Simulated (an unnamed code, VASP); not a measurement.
# TaO4: VASP beside the unnamed code

```xyz
10
Lattice="3.7178 0.0000 -0.1077 0.0000 4.8819 0.0000 -1.0555 0.0000 8.6935" Properties=species:S:1:pos:R:3 pbc="T T T"
Ta    0.0428    3.6614    1.4463
Ta    2.6196    1.2205    7.1395
O     2.5776    3.0086    5.8226
O     0.0848    0.5677    2.7632
O     0.0848    1.8733    2.7632
O     2.5776    4.3142    5.8226
O     1.9167    3.6614    1.9046
O     0.7457    1.2205    6.6813
O     3.7178    4.8819   -0.1077
O     3.7178    2.4409   -0.1077
```

Alike in both runs: task single point; functional r2SCAN; k mesh 8 × 6 × 4; occupations gaussian, width 0.1 eV; no spin polarisation.

|  | VASP | unnamed code |
| --- | --- | --- |
| version | VASP 6.6.1 | unnamed code |
| potentials or method | VASP PAW PBE potentials, release 64 (Ta_pv, O) | scalar-relativistic, plane waves, PAW |
| plane-wave cutoff (eV) | 520 | 500 |
| valence electrons in the cell | 70 | 74 |

The unnamed code gave:

* gap on the k mesh at the Fermi level (eV): none
* pressure (GPa): -4.2
* traceless stress, the component that is largest in VASP (GPa): 1.25
* rms of the force components (eV/Å): 0.123

Problem. Which values does VASP return?

Solution. gap on the k mesh at the Fermi level (eV): none; pressure (GPa): -3.0; traceless stress, the component that is largest in VASP (GPa): 0.83; rms of the force components (eV/Å): 0.211.

VASP's potentials were made for PBE, not for r2SCAN. Atom by atom the forces differ by 0.214 eV/Å (rms over components). A gap of «none» marks a metal or a gap that the smearing closes. One of these differences is far larger than is usual between the two programs; its cause wasn't traced. VASP's potentials hold 70 valence electrons a cell and the unnamed code's 74, so a difference there can come from the potentials and not from the codes.

Spin-orbit coupling is off throughout.

How long it took:

- unnamed code: 6.2 min of wall time on 1 thread of an Arm Neoverse V1, started by `dft run input.yaml --threads 1 --pin off --max-ram 2560MiB --backend cpu --events-out ev --progress --plain --runs-dir out`.

Each time is that of a single run on a shared host, so it is rough. A run may also have computed things that aren't shown. The unnamed code was a development build. These times show the scale of the cost.
